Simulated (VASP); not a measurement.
A run of VASP 6.6.1 is set up as follows.

Contents of INCAR:

```
SYSTEM = Mo
ALGO = Normal
EDIFF = 1E-8
ENCUT = 400
GGA = PE
GGA_COMPAT = .FALSE.
ISIF = 2
ISMEAR = -1
LASPH = .TRUE.
LCHARG = .FALSE.
LEFG = .TRUE.
LREAL = .FALSE.
LWAVE = .FALSE.
NBANDS = 21
NELM = 120
PREC = Accurate
SIGMA = 0.05
```

The input KPOINTS:

```
k-points
0
G
  11 11 11
  0 0 0
```

POSCAR

```
Mo
1.0
    0.0000000000      2.8440873019      2.8440873019
    2.8440873019      0.0000000000      2.8440873019
    2.8440873019      2.8440873019      0.0000000000
Mo
2
Direct
    0.0000000000      0.0000000000      0.0000000000
    0.2500000000      0.2500000000      0.2500000000
```

Potentials or basis: VASP PAW PBE potentials, release 64 (Mo_sv).

The run is started by

```console
$ cat potpaw_PBE.64/Mo_sv/POTCAR > POTCAR
$ mpirun -np 1 vasp_std > vasp.out
```

(1) What does it give for the pressure?

(2) Predict the band gap on the k mesh.

Answers

(1) -0.3 GPa.

(2) zero (bands 14 and 15 overlap by 0.46 eV).

Timing: the VASP run behind this (2 atoms in its input) took 20 s (wall time) on one MPI rank of Intel Xeon 8481C. The host was shared, so the time is rough.
